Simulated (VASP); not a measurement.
Set up this calculation in VASP 6.6.1, as the native input.

```
Task                   : single point
Functional             : r2SCAN
Potentials or basis    : VASP PAW PBE potentials, release 64 (Os, F, Cl)
Cutoff                 : 520 eV
k mesh                 : 12 × 12 × 1
Occupations            : fermi-dirac, width 0.02 eV
Spin                   : no spin polarisation
Dipole correction      : yes
Further INCAR settings : ALGO = Normal; EDIFF = 1e-07; NBANDS = 18
```

System: OsClF, a slab with vacuum.

```
Os F Cl
1.0
     3.47529    0.00000    0.00000
    -1.73765    3.00969    0.00000
     0.00000    0.00000   29.01497
Os F Cl
1 1 1
Direct
  0.00000 0.00000 0.31074
  0.33333 0.66667 0.34582
  0.66667 0.33333 0.27400
```

One way to write it, as run:

POSCAR

```
OsClF
1.0
    3.4752908351      0.0000000000      0.0000000000
   -1.7376454175      3.0096901487      0.0000000000
    0.0000000000      0.0000000000     29.0149698496
Os F Cl
1 1 1
Direct
    0.0000000000      0.0000000000      0.3107374200
    0.3333333333      0.6666666667      0.3458190627
    0.6666666667      0.3333333333      0.2739976465
```

INCAR.step1

```
SYSTEM = OsClF
PREC = Accurate
ENCUT = 520
ISMEAR = -1
SIGMA = 0.02
LREAL = .False.
LASPH = .True.
NELM = 60
LDIPOL = .True.
IDIPOL = 3
DIPOL = 0.5 0.5 0.310
NBANDS = 18
GGA = PE
ALGO = Normal
EDIFF = 1E-4
LWAVE = .True.
LCHARG = .False.
```

INCAR.step2

```
SYSTEM = OsClF
PREC = Accurate
ENCUT = 520
EDIFF = 1E-7
ISMEAR = -1
SIGMA = 0.02
LREAL = .False.
LASPH = .True.
NELM = 60
ALGO = Normal
ISIF = 2
LWAVE = .False.
LCHARG = .False.
LDIPOL = .True.
IDIPOL = 3
DIPOL = 0.5 0.5 0.310
METAGGA = R2SCAN
LMIXTAU = .True.
NBANDS = 18
ISTART = 1
```

KPOINTS

```
regular mesh
0
Gamma
  12 12 1
  0 0 0
```

Potentials or basis: VASP PAW PBE potentials, release 64 (Os, F, Cl).

The run is started by

```bash
$ cat potpaw_PBE.64/Os/POTCAR potpaw_PBE.64/F/POTCAR potpaw_PBE.64/Cl/POTCAR > POTCAR
$ cp INCAR.step1 INCAR
$ mpirun -np 1 vasp_std > vasp.out
$ cp INCAR.step2 INCAR
$ mpirun -np 1 vasp_std > vasp.out
```

Results of the run:

| Quantity | Value |
| --- | --- |
| Largest force | 0.196 eV/Å |
| Band gap on the k mesh | 1.84 eV (least direct gap 2.13 eV) |

Caveat: the PAW data sets were made with another functional, which shifts forces and pressure a little; spin-orbit coupling is left out, which moves the levels of the heavy elements.

Wall time 16 min on 1 thread of Intel Xeon 8259CL, on a shared host, peak memory 0.53 GiB.
